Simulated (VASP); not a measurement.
# CoO (P3m1) in VASP: a series of runs

The runs below take CoO through single point, with PBEsol.

Everything below comes from runs of VASP 6.6.1. Logs are shortened: lines on timing, memory, paths and dates and some standing lists are left out, and cuts for length are marked.

### 1 The cell of the first run

The typed cell holds 4 atoms: a = 3.198 Å, b = 3.198 Å, c = 5.229 Å, α = 90.00°, β = 90.00°, γ = 120.00°.

### 2 Single point, PBEsol

INCAR

```
SYSTEM = CoO
PREC = Accurate ; ENCUT = 520
EDIFF = 1E-6 ; ISMEAR = 0
SIGMA = 0.1 ; LREAL = .FALSE.
LASPH = .TRUE. ; NELM = 100
ALGO = Normal ; ISIF = 2
LWAVE = .FALSE. ; LCHARG = .TRUE.
GGA = PS ; LELF = .TRUE.
LVHAR = .TRUE. ; NBANDS = 23
```

KPOINTS

```
regular mesh
0
G
  18 18 8
  0 0 0
```

POSCAR

```
CoO
1.0
    3.1976457435      0.0000000000      0.0000000000
   -1.5988228718      2.7692424462      0.0000000000
    0.0000000000      0.0000000000      5.2287097100
Co O
2 2
Direct
    0.0000000000      0.0000000000      0.0034741400
    0.3333333333      0.6666666667      0.5033624100
    0.0000000000      0.0000000000      0.3716088500
    0.3333333333      0.6666666667      0.8715556000
```

Potentials or basis: VASP PAW PBE potentials, release 64 (Co, O).

Command:

```bash
cat potpaw_PBE.64/Co/POTCAR potpaw_PBE.64/O/POTCAR > POTCAR
mpirun -np 1 vasp_std > vasp.out
```

OUTCAR:

```text
SYSTEM = CoO
   PREC = Accurate
   ENCUT = 520
   EDIFF = 1E-6
   ISMEAR = 0
   LREAL = .FALSE.
   LASPH = .TRUE.
   NELM = 100
   ISIF = 2
   GGA = PS

 ion  position               nearest neighbor table
   1  0.000  0.000  0.003-   3 1.92   4 1.97   4 1.97   4 1.97
   2  0.333  0.667  0.503-   4 1.93   3 1.97   3 1.97   3 1.97
   3  0.000  0.000  0.372-   1 1.92   2 1.97   2 1.97   2 1.97
   4  0.333  0.667  0.872-   2 1.93   1 1.97   1 1.97   1 1.97

  LATTYP: Found a hexagonal cell.
 ALAT       =     3.1976457435
 C/A-ratio  =     1.6351747909

  Lattice vectors:

 A1 = (   3.1976457435,   0.0000000000,   0.0000000000)
 A2 = (  -1.5988228718,   2.7692424462,   0.0000000000)
 A3 = (   0.0000000000,   0.0000000000,   5.2287097100)

Analysis of symmetry for initial positions (statically):
=====================================================================
 Subroutine PRICEL returns:
 Original cell was already a primitive cell.

 Routine SETGRP: Setting up the symmetry group for a
 hexagonal supercell.

 Subroutine GETGRP returns: Found  6 space group operations
 (whereof  6 operations were pure point group operations)
 out of a pool of 24 trial point group operations.

The static configuration has the point symmetry C_3v.

Analysis of symmetry for dynamics (positions and initial velocities):
=====================================================================
 Subroutine PRICEL returns:
 Original cell was already a primitive cell.

 Routine SETGRP: Setting up the symmetry group for a
 hexagonal supercell.

 Subroutine GETGRP returns: Found  6 space group operations
 (whereof  6 operations were pure point group operations)
 out of a pool of 24 trial point group operations.

The dynamic configuration has the point symmetry C_3v.

 Subroutine INISYM returns: Found  6 space group operations
 (whereof  6 operations are pure point group operations),
 and found     1 'primitive' translations

----------------------------------------------------------------------------------------

                                     Primitive cell

  volume of cell :      46.3005

  direct lattice vectors                    reciprocal lattice vectors
     3.197645743  0.000000000  0.000000000     0.312730077  0.180554794  0.000000000
    -1.598822872  2.769242446  0.000000000     0.000000000  0.361109588  0.000000000
     0.000000000  0.000000000  5.228709710     0.000000000  0.000000000  0.191251773

  length of vectors
     3.197645743  3.197645744  5.228709710     0.361109588  0.361109588  0.191251773

  position of ions in fractional coordinates (direct lattice)
     0.000000000  0.000000000  0.003474140
     0.333333333  0.666666667  0.503362410
     0.000000000  0.000000000  0.371608850
     0.333333333  0.666666667  0.871555600

  ion indices of the primitive-cell ions
   primitive index   ion index
                 1           1
                 2           2
                 3           3
                 4           4

----------------------------------------------------------------------------------------

 KPOINTS: regular mesh

Automatic generation of k-mesh.
 Grid dimensions read from file:
 generate k-points for:   18   18    8

 Generating k-lattice:

  Cartesian coordinates                     Fractional coordinates (reciprocal lattice)
     0.017373893  0.010030822  0.000000000     0.055555556 -0.000000000  0.000000000
     0.000000000  0.020061644  0.000000000     0.000000000  0.055555556  0.000000000
     0.000000000  0.000000000  0.023906472     0.000000000  0.000000000  0.125000000

  Length of vectors
     0.020061644  0.020061644  0.023906472

  Shift w.r.t. Gamma in fractional coordinates (k-lattice)
     0.000000000  0.000000000  0.000000000

 Subroutine IBZKPT returns following result:
 ===========================================

 Found    266 irreducible k-points:

 Following reciprocal coordinates:
            Coordinates               Weight
  0.000000  0.000000  0.000000      1.000000
  0.055556 -0.000000  0.000000      6.000000
  0.111111 -0.000000  0.000000      6.000000
  0.166667  0.000000  0.000000      6.000000
  0.222222 -0.000000  0.000000      6.000000
  0.277778  0.000000  0.000000      6.000000
[... 16 lines left out ...]
  0.333333  0.111111  0.000000     12.000000
  0.388889  0.111111  0.000000     12.000000
 [... further k-points ...]
   k-points           NKPTS =    266   k-points in BZ     NKDIM =    266   number of bands    NBANDS=     23
   number of dos      NEDOS =    301   number of ions     NIONS =      4
   total plane-waves  NPLWV =  23040
   dimension x,y,z NGX =    24 NGY =   24 NGZ =   40
   dimension x,y,z NGXF=    48 NGYF=   48 NGZF=   80
   ions per type =               2   2
   NGX,Y,Z   is equivalent  to a cutoff of  12.48, 12.48, 12.72 a.u.
   NGXF,Y,Z  is equivalent  to a cutoff of  24.96, 24.96, 25.44 a.u.
 SYSTEM =  CoO
   PREC   = accura    normal or accurate (medium, high low for compatibility)
   ISTART =      0    job   : 0-new  1-cont  2-samecut
   ICHARG =      2    charge: 1-file 2-atom 10-const
   ISPIN  =      1    spin polarized calculation?
   LNONCOLLINEAR =      F non collinear calculations
   LSORBIT =      F    spin-orbit coupling
   LASPH  =      T    aspherical Exc in radial PAW
   ENCUT  =  520.0 eV  38.22 Ry    6.18 a.u.   5.95  5.95  9.72*2*pi/ulx,y,z
   NELM   =    100;   NELMIN=  2; NELMDL= -5     # of ELM steps
   EDIFF  = 0.1E-05   stopping-criterion for ELM
   LREAL  =      F    real-space projection
[... 7 lines left out ...]
   TEBEG  =    0.0;   TEEND  =   0.0 temperature during run
   PSTRESS=    0.0 pullay stress
   NELECT =      30.0000    total number of electrons
   NUPDOWN=      -1.0000    fix difference up-down
   EMIN   =  10.00;   EMAX   =-10.00  energy-range for DOS
   EFERMI =   0.00;   METHOD = LEGACY
   ISMEAR =     0;   SIGMA  =   0.10  broadening in eV -4-tet -1-fermi 0-gaus
   EFERMI_NEDOS =   21; number of points for ismear=-14 and -15
   IALGO  =     38    algorithm
   IMIX   =      4    mixing-type and parameters
     AMIX     =   0.40;   BMIX     =  1.00
     AMIX_MAG =   1.60;   BMIX_MAG =  1.00
  volume/ion in A,a.u.               =      11.58        78.11
  Fermi-wavevector in a.u.,A,eV,Ry     =   1.416620  2.677023 27.304329  2.006812
  Thomas-Fermi vector in A             =   2.537935
   LORBIT       =      0    0 simple, 1 ext, 2 COOP (PROOUT), +10 PAW based schemes
   GGA     = PS    functional components
   LHFCALC =     F    Hartree Fock is set to
   AEXX    =    0.0000 exact exchange contribution
   IVDW    =     0    specifies the selected vdW correction
   LEPSILON=     F    determine dielectric tensor
   LRPA    =     F    only Hartree local field effects (RPA)
 non-spin polarized calculation
 Gauss-broadening in eV      SIGMA  =   0.10
  energy-cutoff  :      520.00
  volume of cell :       46.30
 maximum number of plane-waves:      1272
   NGX = 11   NGY = 11   NGZ = 19

 number of electron      30.0000009 magnetization

 Free energy of the ion-electron system (eV)
  ---------------------------------------------------
  ext. energy  EPLUGINS =         0.00000000
  ---------------------------------------------------
  free energy    TOTEN  =       -27.59917824 eV

  energy without entropy =      -27.56736675  energy(sigma->0) =      -27.58327250

 E-fermi :   5.7770     XC(G=0): -11.4444

 val. band max:        5.7766043419   @ k =   0.0000   0.3333   0.2500
 cond. band min:       5.7771646471   @ k =   0.3333   0.0000   0.2500
 fundamental gap:      0.0005603052
 Fermi energy:         5.7769886069

 k-point     1 :       0.0000    0.0000    0.0000
  band No.  band energies     occupation
      1     -14.3515      2.00000
      2     -13.7289      2.00000
      3      -1.3261      2.00000
      4      -0.0547      2.00000
      5       0.0967      2.00000
      6       0.0967      2.00000
[... 15 lines left out ...]
     22      19.5858      0.00000
     23      19.5859      0.00000

 k-point     2 :       0.0556   -0.0000    0.0000
  band No.  band energies     occupation
      1     -14.3360      2.00000
      2     -13.7219      2.00000
      3      -1.2965      2.00000
      4      -0.0473      2.00000
      5       0.0399      2.00000
      6       0.1030      2.00000
[... 15 lines left out ...]
     22      18.9394      0.00000
     23      19.5410      0.00000

 k-point     3 :       0.1111   -0.0000    0.0000
  band No.  band energies     occupation
      1     -14.2905      2.00000
      2     -13.7021      2.00000
      3      -1.2108      2.00000
      4      -0.1252      2.00000
      5      -0.0137      2.00000
      6       0.1208      2.00000
[... 15 lines left out ...]
     22      17.9514      0.00000
     23      19.4675      0.00000

 k-point     4 :       0.1667    0.0000    0.0000
  band No.  band energies     occupation
      1     -14.2192      2.00000
      2     -13.6724      2.00000
      3      -1.0787      2.00000
      4      -0.3328      2.00000
      5       0.0032      2.00000
      6       0.1155      2.00000
[... 15 lines left out ...]
     22      16.9178      0.00000
     23      19.1256      0.00000

 k-point     5 :       0.2222   -0.0000    0.0000
  band No.  band energies     occupation
      1     -14.1290      2.00000
      2     -13.6380      2.00000
      3      -0.9243      2.00000
      4      -0.5407      2.00000
      5      -0.1046      2.00000
      6       0.1093      2.00000
[... 15 lines left out ...]
     22      15.9309      0.00000
     23      18.5110      0.00000

 k-point     6 :       0.2778    0.0000    0.0000
  band No.  band energies     occupation
      1     -14.0282      2.00000
      2     -13.6042      2.00000
      3      -0.8549      2.00000
      4      -0.6339      2.00000
      5      -0.2666      2.00000
      6       0.1580      2.00000
[... 15 lines left out ...]
     22      15.0309      0.00000
     23      17.9966      0.00000

 k-point     7 :       0.3333    0.0000    0.0000
  band No.  band energies     occupation
      1     -13.9271      2.00000
      2     -13.5771      2.00000
      3      -0.9552      2.00000
      4      -0.5994      2.00000
      5      -0.3484      2.00000
      6       0.2064      2.00000
[... 353 lines left out ...]
     22      15.9258      0.00000
     23      17.4783      0.00000

 k-point    21 :       0.2222    0.1111    0.0000
  band No.  band energies     occupation
      1     -13.9965      2.00000
      2     -13.5947      2.00000
      3      -0.8034      2.00000
      4      -0.6527      2.00000
      5      -0.2311      2.00000
      6       0.1208      2.00000
[... 15 lines left out ...]
     22      15.1322      0.00000
     23      17.1488      0.00000

 k-point    22 :       0.2778    0.1111    0.0000
  band No.  band energies     occupation
      1     -13.8999      2.00000
      2     -13.5710      2.00000
      3      -0.9054      2.00000
      4      -0.5851      2.00000
      5      -0.2913      2.00000
      6       0.1563      2.00000
[... 15 lines left out ...]
     22      14.6004      0.00000
     23      17.0293      0.00000

 k-point    23 :       0.3333    0.1111    0.0000
  band No.  band energies     occupation
      1     -13.8136      2.00000
      2     -13.5583      2.00000
      3      -0.9679      2.00000
      4      -0.6510      2.00000
      5      -0.2240      2.00000
      6       0.1709      2.00000
[... 15 lines left out ...]
     22      14.9873      0.00000
     23      17.0149      0.00000

 k-point    24 :       0.3889    0.1111    0.0000
  band No.  band energies     occupation
      1     -13.7500      2.00000
      2     -13.5570      2.00000
      3      -0.9838      2.00000
      4      -0.7466      2.00000
      5      -0.1473      2.00000
      6       0.1704      2.00000
[... 15 lines left out ...]
     22      15.1887      0.00000
     23      16.7428      0.00000

 [... further k-points ...]
[... 5 lines left out ...]
  --------------------------------------------------------------------------------------
  -------------------------------------------------------------------------------------
  Total       -7.1217713     -7.1217713     -4.9823659      0.0000000      0.0000000      0.0000000
  in kB     -246.4408764   -246.4408764   -172.4091621      0.0000000      0.0000000      0.0000000
  external PRESSURE =    -221.7636383 kB  Pullay stress =       0.0000000 kB

 VOLUME and BASIS-vectors are now :
 -----------------------------------------------------------------------------
  energy-cutoff  :      520.00
  volume of cell :       46.30
      direct lattice vectors                 reciprocal lattice vectors
     3.197645743  0.000000000  0.000000000     0.312730077  0.180554794  0.000000000
    -1.598822872  2.769242446  0.000000000     0.000000000  0.361109588  0.000000000
     0.000000000  0.000000000  5.228709710     0.000000000  0.000000000  0.191251773

 POSITION                                       TOTAL-FORCE (eV/Angst)
 -----------------------------------------------------------------------------------
      0.00000      0.00000      0.01817        -0.000000      0.000000     -0.094081
     -0.00000      1.84616      2.63194        -0.000000      0.000000     -0.091622
      0.00000      0.00000      1.94303        -0.000000      0.000000      0.094318
     -0.00000      1.84616      4.55711         0.000000     -0.000000      0.091385
 -----------------------------------------------------------------------------------
    total drift:                               -0.000000     -0.000001     -0.000532

  FREE ENERGIE OF THE ION-ELECTRON SYSTEM (eV)
  ---------------------------------------------------
  free  energy   TOTEN  =       -27.5991782439 eV

  energy  without entropy=      -27.5673667533  energy(sigma->0) =      -27.58327250
```

Wall time 6.7 min (1 thread of Intel Xeon 8259CL, shared host); peak memory 0.35 GiB.

Results:

* Free energy: -27.5992 eV
* Pressure: -22.2 GPa
* Largest force: 0.094 eV/Å
* Band gap on the k mesh: zero (bands 15 and 16 overlap by 1.26 eV)

Forces on the atoms (eV/Å):
```
Co   0.000  0.000 -0.094
Co   0.000  0.000 -0.092
O    0.000  0.000  0.094
O    0.000  0.000  0.091
```

Levels at points of the mesh, in eV from the Fermi level:
```csv
k point,band 11,band 12,band 13,band 14,band 15,band 16,band 17,band 18,band 19,band 20
"(0.00, 0.00, 0.00)",-1.05,-0.91,-0.91,0.20,0.40,0.40,1.22,1.31,1.31,5.56
"(0.50, 0.00, 0.00)",-0.97,-0.95,-0.94,-0.76,-0.48,-0.34,0.51,0.58,5.79,6.11
"(0.00, 0.00, 0.50)",-1.10,-1.10,0.01,0.01,0.82,0.82,0.82,0.82,2.75,2.75
"(0.50, 0.00, 0.50)",-0.91,-0.91,-0.81,-0.81,0.04,0.04,0.11,0.11,5.65,5.65
```

Caveat: the stress differs along the axes, from -25 to -17 GPa; the PAW data sets were made with another functional, which shifts forces and pressure a little; the run has no spin polarisation; semilocal functionals often make such compounds metallic where correlation or magnetic order opens a gap, which also shifts bond lengths. Spin polarisation is off, so any magnetic state and its effect on volume and gap are missing.

### 3 Single point, PBEsol, collinear spin, antiferromagnetic start

INCAR

```
SYSTEM = CoO
  PREC = Accurate
  ENCUT = 520
  EDIFF = 1E-7
  ISMEAR = 0
  SIGMA = 0.1
  LREAL = .False.
  LASPH = .True.
  NELM = 150
  ALGO = Normal
  ISIF = 2
  LWAVE = .False.
  LCHARG = .False.
  ISPIN = 2
  MAGMOM = 2.29 -2.29 -0.17 0.17
  LORBIT = 11
  LMAXMIX = 4
  GGA = PS
  NBANDS = 27
```

KPOINTS

```
regular mesh
0
Gamma
  18 18 8
  0 0 0
```

POSCAR

```
CoO
1.0
    3.1976457435      0.0000000000      0.0000000000
   -1.5988228718      2.7692424462      0.0000000000
    0.0000000000      0.0000000000      5.2287097100
Co O
2 2
Direct
    0.0000000000      0.0000000000      0.0034741400
    0.3333333300      0.6666666700      0.5033624100
    0.0000000000      0.0000000000      0.3716088500
    0.3333333300      0.6666666700      0.8715556000
```

Potentials or basis: VASP PAW PBE potentials, release 64 (Co, O).

Command:

```bash
cat potpaw_PBE.64/Co/POTCAR potpaw_PBE.64/O/POTCAR > POTCAR
mpirun -np 1 vasp_std > vasp.out
```

It took 12 min on 1 thread of Oxide Virtual Turin-like, shared host; peak memory 0.5 GiB.

Results (log left out):

```
Free energy                                           : -28.3999 eV
Pressure                                              : -9.9 GPa
Largest force                                         : 0.109 eV/Å
Band gap on the k mesh                                : zero (filled and empty bands overlap)
Net moment                                            : 0.00 μB per cell
Site moments                                          : Co +2.24, -2.24; O -0.16, +0.16 μB
Valence electrons inside the program's atomic spheres : Co 8.00; O 4.96
```

Forces on the atoms (eV/Å):
```
Co   0.000  0.000  0.104
Co   0.000  0.000  0.109
O    0.000  0.000 -0.107
O    0.000  0.000 -0.106
```

Stress tensor (GPa, compression positive):
```
-10.50   0.00   0.00
  0.00 -10.50   0.00
  0.00   0.00  -8.69
```

Levels at points of the mesh, in eV from the Fermi level:
Spin up:
```
           k point  band 11  band 12  band 13  band 14  band 15  band 16  band 17  band 18  band 19  band 20
(0.00, 0.00, 0.00)    -1.73    -0.96    -0.96    -0.01    -0.01     0.15     1.53     1.96     1.96     5.47
(0.50, 0.00, 0.00)    -1.98    -1.88    -1.38    -0.27    -0.15    -0.02     0.72     1.19     5.72     6.08
(0.00, 0.00, 0.50)    -1.33    -0.91    -0.91     0.03     0.03     0.85     1.82     1.82     2.57     2.99
(0.50, 0.00, 0.50)    -1.90    -1.50    -1.27    -0.37    -0.20     0.09     0.83     1.08     5.37     5.74
```
Spin down:
| k point | band 11 | band 12 | band 13 | band 14 | band 15 | band 16 | band 17 | band 18 | band 19 | band 20 |
| --- | --- | --- | --- | --- | --- | --- | --- | --- | --- | --- |
| (0.00, 0.00, 0.00) | -1.73 | -0.96 | -0.96 | -0.01 | -0.01 | 0.15 | 1.53 | 1.96 | 1.96 | 5.47 |
| (0.50, 0.00, 0.00) | -1.98 | -1.88 | -1.38 | -0.27 | -0.15 | -0.02 | 0.72 | 1.19 | 5.72 | 6.08 |
| (0.00, 0.00, 0.50) | -1.33 | -0.91 | -0.91 | 0.03 | 0.03 | 0.85 | 1.82 | 1.82 | 2.57 | 2.99 |
| (0.50, 0.00, 0.50) | -1.90 | -1.50 | -1.26 | -0.37 | -0.20 | 0.09 | 0.83 | 1.08 | 5.37 | 5.74 |

Caveat: the cell stands under tension; the PAW data sets were made with another functional, which shifts forces and pressure a little; semilocal functionals often make such compounds metallic where correlation or magnetic order opens a gap, which also shifts bond lengths. With open d or f shells a metallic result of PBEsol can be an artefact of self-interaction; +U or a hybrid may open a gap.

[end of part 1 of 2]
